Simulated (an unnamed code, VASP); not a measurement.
**BeAl6 in VASP and in the unnamed code**

```
Be Al
1.0
     5.22395    0.00000    0.00000
     0.00000    5.22395    0.00000
     0.00000    0.00000    5.22395
Be Al
1 6
Direct
  0.00000 0.00000 0.00000
  0.50000 0.00000 0.00000
  0.00000 0.50000 0.00000
  0.00000 0.00000 0.50000
  0.00000 0.50000 0.50000
  0.50000 0.00000 0.50000
  0.50000 0.50000 0.00000
```

Alike in both runs: functional PBE; k mesh 8 × 8 × 8; occupations gaussian, width 0.1 eV; no spin polarisation.

The unnamed code relaxed the structure, and its values are those at the end. VASP's run is a single point on that final structure, the one shown.

|  | VASP | unnamed code |
| --- | --- | --- |
| version | VASP 6.6.1 | unnamed code |
| potentials or method | VASP PAW PBE potentials, release 64 (Be, Al) | scalar-relativistic, plane waves, PAW |
| plane-wave cutoff (eV) | 520 | 420 |
| valence electrons in the cell | 20 | 20 |

|  | VASP | unnamed code | unnamed code less VASP |
| --- | --- | --- | --- |
| gap on the k mesh at the Fermi level (eV) | none | none | - |
| pressure (GPa) | 0.0 | 0.0 | +0.01 |

A gap of «none» marks a metal or a gap that the smearing closes.

Run times:

- unnamed code: 15 s of wall time on 1 thread of an Intel Xeon Platinum 8488C (Sapphire Rapids), started by `dft run input.yaml --threads 1 --pin off --max-ram 2048MiB --backend cpu --events-out ev --progress --plain --runs-dir out`.

Each time is that of a single run on a host shared with other jobs, which can slow it. The unnamed code's time covers its whole relaxation, of 3 steps. The unnamed code was a development build.
